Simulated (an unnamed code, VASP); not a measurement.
## Two plane-wave programs on CaB3

```
Ca B
1.0
    -1.97781    1.97781    2.79792
     1.97781   -1.97781    2.79792
     1.97781    1.97781   -2.79792
Ca B
1 3
Direct
  0.00000 0.00000 0.00000
  0.50000 0.50000 0.00000
  0.25000 0.75000 0.50000
  0.75000 0.25000 0.50000
```

Alike in both runs: functional PBE; k mesh 16 × 16 × 16; occupations gaussian, width 0.1 eV; no spin polarisation.

The unnamed code relaxed the structure, and its values are those at the end. VASP's run is a single point on that final structure, the one shown.

```csv
,VASP,unnamed code
version,VASP 6.6.1,unnamed code
potentials or method,"VASP PAW PBE potentials, release 64 (Ca_sv, B)","scalar-relativistic, plane waves, PAW"
plane-wave cutoff (eV),520,420
valence electrons in the cell,19,19
```

|  | VASP | unnamed code | unnamed code less VASP |
| --- | --- | --- | --- |
| gap on the k mesh at the Fermi level (eV) | none | none | - |
| pressure (GPa) | 0.4 | 0.0 | -0.44 |

A gap of «none» marks a metal or a gap that the smearing closes.

Run times:

- unnamed code: 12 s of wall time on 1 thread of an Intel Xeon 6975P-C (Granite Rapids), started by `dft run input.yaml --threads 1 --pin off --max-ram 2560MiB --backend cpu --events-out ev --progress --plain --runs-dir out`.

Each run was timed once on a shared host, so it is rough. The unnamed code's time covers its whole relaxation, of 2 steps. The unnamed code was a development build.
